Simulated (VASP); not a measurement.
Here is a VASP 6.6.1 calculation.

POSCAR

```
TiCo
1.0
    3.0254064304      0.0000000000      0.0000000000
    0.0000000000      3.0254064304      0.0000000000
    0.0000000000      0.0000000000      3.0254064304
Co Ti
1 1
Direct
    0.5000000000      0.5000000000      0.5000000000
    0.0000000000      0.0000000000      0.0000000000
```

Contents of INCAR.step1:

```
ALGO = Normal
EDIFF = 1E-5
ENCUT = 760
GGA = PE
GGA_COMPAT = F
ISMEAR = -1
ISPIN = 2
LASPH = T
LCHARG = F
LMAXMIX = 4
LREAL = F
LWAVE = T
MAGMOM = 2 1
NBANDS = 26
NELM = 200
PREC = Accurate
SIGMA = 0.05
```

Contents of INCAR.step2:

```
ALGO = Normal
EDIFF = 1E-6
ENCUT = 760
GGA_COMPAT = F
ISIF = 2
ISMEAR = -1
ISPIN = 2
ISTART = 1
LASPH = T
LCHARG = T
LELF = T
LMAXMIX = 4
LMIXTAU = T
LORBIT = 11
LREAL = F
LVHAR = T
LWAVE = F
MAGMOM = 2 1
METAGGA = R2SCAN
NBANDS = 26
NELM = 200
PREC = Accurate
SIGMA = 0.05
```

File KPOINTS:

```
k-points
0
Gamma
  9 9 9
```

Potentials or basis: VASP PAW PBE potentials, release 64 (Co_sv, Ti_sv).

Run with:

```console
$ cat potpaw_PBE.64/Co_sv/POTCAR potpaw_PBE.64/Ti_sv/POTCAR > POTCAR
$ cp INCAR.step1 INCAR
$ mpirun -np 1 vasp_std > vasp.out
$ cp INCAR.step2 INCAR
$ mpirun -np 1 vasp_std > vasp.out
```

(1) Estimate the site moments.

(2) Predict the pressure.

Answers

(1) Co +1.47; Ti -0.36 μB.

(2) -4.6 GPa.

Caveat: the cell stands under tension; the PAW data sets were made with another functional, which shifts forces and pressure a little.

Time and hardware: the r2SCAN single point behind this (2 atoms in its input) took 7.2 min (wall time) on one MPI rank of Intel Xeon Platinum 8259CL (Skylake/Cascade Lake). The host was shared, so the time is rough.
